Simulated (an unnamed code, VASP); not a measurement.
# Two plane-wave programs on SiNi2

POSCAR

```
SiNi2
1.0
    4.9900000000      0.0000000000      0.0000000000
    0.0000000000      3.7200000000      0.0000000000
    0.0000000000      0.0000000000      7.0300000000
Ni Si
8 4
Direct
    0.3250000000      0.7500000000      0.9370000000
    0.6750000000      0.2500000000      0.0630000000
    0.1750000000      0.2500000000      0.4370000000
    0.8250000000      0.7500000000      0.5630000000
    0.4580000000      0.7500000000      0.2970000000
    0.5420000000      0.2500000000      0.7030000000
    0.0420000000      0.2500000000      0.7970000000
    0.9580000000      0.7500000000      0.2030000000
    0.7860000000      0.7500000000      0.8860000000
    0.2140000000      0.2500000000      0.1140000000
    0.7140000000      0.2500000000      0.3860000000
    0.2860000000      0.7500000000      0.6140000000
```

The input INCAR.step1:

```
SYSTEM = SiNi2
  PREC = Accurate
  ENCUT = 520
  ISMEAR = -1
  SIGMA = 0.05
  LREAL = .FALSE.
  LASPH = .TRUE.
  NELM = 150
  ISPIN = 2
  MAGMOM = 1 -1 1 -1 1 -1 1 -1 0 0 0 0
  LMAXMIX = 4
  LDAU = .TRUE.
  LDAUTYPE = 2
  LDAUL = 2 -1
  LDAUU = 3 0
  LDAUJ = 0 0
  NBANDS = 64
  GGA = PE
  ALGO = Normal
  EDIFF = 1E-4
  LWAVE = .TRUE.
  LCHARG = .FALSE.
```

INCAR.step2

```
SYSTEM = SiNi2
  PREC = Accurate
  ENCUT = 520
  EDIFF = 1E-7
  ISMEAR = -1
  SIGMA = 0.05
  LREAL = .FALSE.
  LASPH = .TRUE.
  NELM = 150
  ALGO = Normal
  ISIF = 2
  LWAVE = .FALSE.
  LCHARG = .FALSE.
  ISPIN = 2
  MAGMOM = 1 -1 1 -1 1 -1 1 -1 0 0 0 0
  LORBIT = 11
  LMAXMIX = 4
  LDAU = .TRUE.
  LDAUTYPE = 2
  LDAUL = 2 -1
  LDAUU = 3 0
  LDAUJ = 0 0
  LDAUPRINT = 1
  METAGGA = R2SCAN
  LMIXTAU = .TRUE.
  NBANDS = 64
  ISTART = 1
```

File KPOINTS:

```
Automatic mesh
0
G
  5 5 3
  0 0 0
```

input.yaml

```yaml
crystal:
  lattice:
    - [4.99, 0.0, 0.0]
    - [0.0, 3.72, 0.0]
    - [0.0, 0.0, 7.03]
  atoms:
    - { symbol: Ni, position: [0.325, 0.75, 0.937], spin: 1.0 }
    - { symbol: Ni, position: [0.675, 0.25, 0.063], spin: -1.0 }
    - { symbol: Ni, position: [0.175, 0.25, 0.437], spin: 1.0 }
    - { symbol: Ni, position: [0.825, 0.75, 0.563], spin: -1.0 }
    - { symbol: Ni, position: [0.458, 0.75, 0.297], spin: 1.0 }
    - { symbol: Ni, position: [0.542, 0.25, 0.703], spin: -1.0 }
    - { symbol: Ni, position: [0.042, 0.25, 0.797], spin: 1.0 }
    - { symbol: Ni, position: [0.958, 0.75, 0.203], spin: -1.0 }
    - { symbol: Si, position: [0.786, 0.75, 0.886] }
    - { symbol: Si, position: [0.214, 0.25, 0.114] }
    - { symbol: Si, position: [0.714, 0.25, 0.386] }
    - { symbol: Si, position: [0.286, 0.75, 0.614] }
hamiltonian:
  xc: r2scan
  pseudopotentials: { kind: paw }
  hubbard: { sites: [{ species: Ni, l: d, u_eff: 3.0 }] }
magnetization:
  spin_polarized: true
kpoints:
  mp_grid: { grid: [5, 5, 3] }
scf:
  occupations: { method: fermi_dirac, width: 0.05 }
  n_extra_bands: 30
output:
  forces: true
  stress: true
  eigenvalues: true
  dos: { projected: false, de: 0.05, nscf_kmesh: { grid: [8, 8, 5] } }
```

Alike in both runs: functional r2SCAN; k mesh 5 × 5 × 3; occupations fermi-dirac, width 0.05 eV; collinear spin; Hubbard terms Ni d U = 3.0 eV.

|  | VASP | unnamed code |
| --- | --- | --- |
| version | VASP 6.6.1 | unnamed code |
| potentials or method | VASP PAW PBE potentials, release 64 (Ni, Si) | unnamed-code PAW |
| plane-wave cutoff (eV) | 520 | 500 |
| valence electrons in the cell | 96 | 160 |
| task | single point | density of states |

The unnamed code gave:

```
gap on the k mesh at the Fermi level (eV)                     : none
pressure (GPa)                                                : -5.1
traceless stress, the component that is largest in VASP (GPa) : -0.92
rms of the force components (eV/Å)                            : 0.128
net moment per atom (μB)                                      : 0.00
```

**Question.** What did VASP give for the same quantities?

**Answer.** gap on the k mesh at the Fermi level (eV): none; pressure (GPa): -10.3; traceless stress, the component that is largest in VASP (GPa): -0.52; rms of the force components (eV/Å): 0.118; net moment per atom (μB): 0.00.

VASP's potentials were made for PBE, not for r2SCAN. The programs project onto different local orbitals, so the same U acts differently, and such runs can settle in different states. Atom by atom the forces differ by 0.024 eV/Å (rms over components). A gap of «none» marks a metal or a gap that the smearing closes. VASP's potentials hold 96 valence electrons a cell and the unnamed code's 160, so a difference there can come from the potentials and not from the codes.

Noted on the unnamed code's run: the magnetic or orbital state may not be the lowest.

Cost of the runs:

- unnamed code: 6.2 min of wall time on 4 threads of an Arm Neoverse V1, started by `dft run input.yaml --threads 4 --pin off --max-ram 11264MiB --backend cpu --events-out ev --progress --plain --runs-dir out`.

Each run was timed once on a shared host, so it is rough. A run may also have computed things that aren't shown. The unnamed code was a development build. These times show the scale of the cost.
